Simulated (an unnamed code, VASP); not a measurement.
## Re in VASP and in the unnamed code

POSCAR

```
Re
1.0
    0.0000000000      1.9402706406      1.9402706406
    1.9402706406      0.0000000000      1.9402706406
    1.9402706406      1.9402706406      0.0000000000
Re
1
Direct
    0.0000000000      0.0000000000      0.0000000000
```

INCAR.step1

```
  PREC = Accurate
  ENCUT = 520
  EDIFF = 1E-5
  ISMEAR = 0
  SIGMA = 0.1
  LREAL = False
  LASPH = True
  NELM = 120
  ALGO = Normal
  ISIF = 2
  LWAVE = True
  GGA = PE
  NBANDS = 10
  GGA_COMPAT = False
```

Contents of INCAR.step2:

```
  PREC = Accurate
  ENCUT = 520
  EDIFF = 1E-6
  ISMEAR = 0
  SIGMA = 0.1
  LREAL = False
  LASPH = True
  NELM = 120
  ALGO = Normal
  ISIF = 2
  LWAVE = False
  LCHARG = True
  GGA = PE
  LHFCALC = True
  HFSCREEN = 0.2079
  PRECFOCK = Normal
  LELF = True
  LVHAR = True
  ISTART = 1
  NBANDS = 10
  GGA_COMPAT = False
```

KPOINTS

```
regular mesh
0
Gamma
  8 8 8
```

Input for the unnamed code:

```yaml
crystal:
  lattice:
    - [0.0, 1.9402706406, 1.9402706406]
    - [1.9402706406, 0.0, 1.9402706406]
    - [1.9402706406, 1.9402706406, 0.0]
  atoms:
    - { symbol: Re, position: [0.0, 0.0, 0.0] }
basis:
  ecutwfc: 420
kpoints:
  mp_grid: { grid: [8, 8, 8] }
hamiltonian:
  xc: hse06
scf:
  occupations: { method: gaussian, width: 0.1 }
output:
  forces: true
  stress: true
  eigenvalues: true
```

Alike in both runs: task single point; functional HSE06; k mesh 8 × 8 × 8; occupations gaussian, width 0.1 eV; no spin polarisation.

```csv
,VASP,unnamed code
version,VASP 6.6.1,unnamed code
potentials or method,"VASP PAW PBE potentials, release 64 (Re)","scalar-relativistic, plane waves, PAW"
plane-wave cutoff (eV),520,420
valence electrons in the cell,7,15
```

VASP gave:

| Item | Value |
| --- | --- |
| gap on the k mesh at the Fermi level (eV) | none |
| pressure (GPa) | -4.9 |

Task: What did the unnamed code give for the same quantities?

Result: gap on the k mesh at the Fermi level (eV): none; pressure (GPa): -0.7.

A gap of «none» marks a metal or a gap that the smearing closes. One of these differences is far larger than is usual between the two programs; its cause wasn't traced. The functional is the same, so the differences come from potentials, cutoffs and numerics. VASP's potentials hold 7 valence electrons a cell and the unnamed code's 15, so a difference there can come from the potentials and not from the codes. The unnamed code's warnings: filled band counts differ across k points, stress exchange threshold loose, stress scf threshold loose.

Spin-orbit coupling is off throughout.

Time and hardware:

|  | VASP | unnamed code |
| --- | --- | --- |
| wall time | not given | 12 s |
| run on | 1 core | 4 threads |
| processor | Intel Xeon 8259CL | Arm Neoverse N1 |
| launch command | `mpirun -np 1 vasp_std > vasp.out` | `dft run input.yaml --threads 4 --pin off --max-ram 10240MiB --backend cpu --events-out ev --progress --plain --runs-dir out` |

Each run was timed once on a host shared with other jobs, which can slow it. A run may also have computed things that aren't shown. The unnamed code was a development build.
